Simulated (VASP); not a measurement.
ZnO, 4 atoms in the cell. Symmetry: P6_3mc, No. 186, hexagonal system. Conventional cell: a = 3.249 Å, b = 3.249 Å, c = 5.206 Å, α = 90.00°, β = 90.00°, γ = 120.00°. Within 2.6 Å of Zn (site symmetry 3m) lie 4 O at 1.97 to 1.98 Å. Within 2.6 Å of O (site symmetry 3m) lie 4 Zn at 1.97 to 1.98 Å. 

* Program: VASP 6.6.1
* Task: single point
* Functional: r2SCANh
* Potentials or basis: VASP PAW PBE potentials, release 64 (Zn, O)
* Cutoff: 520 eV
* k mesh: 5 × 5 × 3
* Occupations: fermi-dirac, width 0.05 eV
* Spin: no spin polarisation
* Dipole correction: no
* Grid for exact exchange (PRECFOCK): Normal
* Further INCAR settings: ALGO = Normal; EDIFF = 1e-07; NBANDS = 26
* Share of exact exchange: 0.1

Potentials or basis: VASP PAW PBE potentials, release 64 (Zn, O).

Command:

```sh
$ cat potpaw_PBE.64/Zn/POTCAR potpaw_PBE.64/O/POTCAR > POTCAR
$ cp INCAR.step1 INCAR
$ mpirun -np 1 vasp_std > vasp.out
$ cp INCAR.step2 INCAR
$ mpirun -np 1 vasp_std > vasp.out
```

Hardware: 1 thread of Intel(R) Xeon(R) 6975P-C (Granite Rapids), with other jobs on the host.

Problem. How long does it take, and how much memory?

Solution. Run time: 31 min on 1 thread of Intel(R) Xeon(R) 6975P-C (Granite Rapids), with other jobs on the host, peak memory 0.18 GiB. Counts: k points 10.
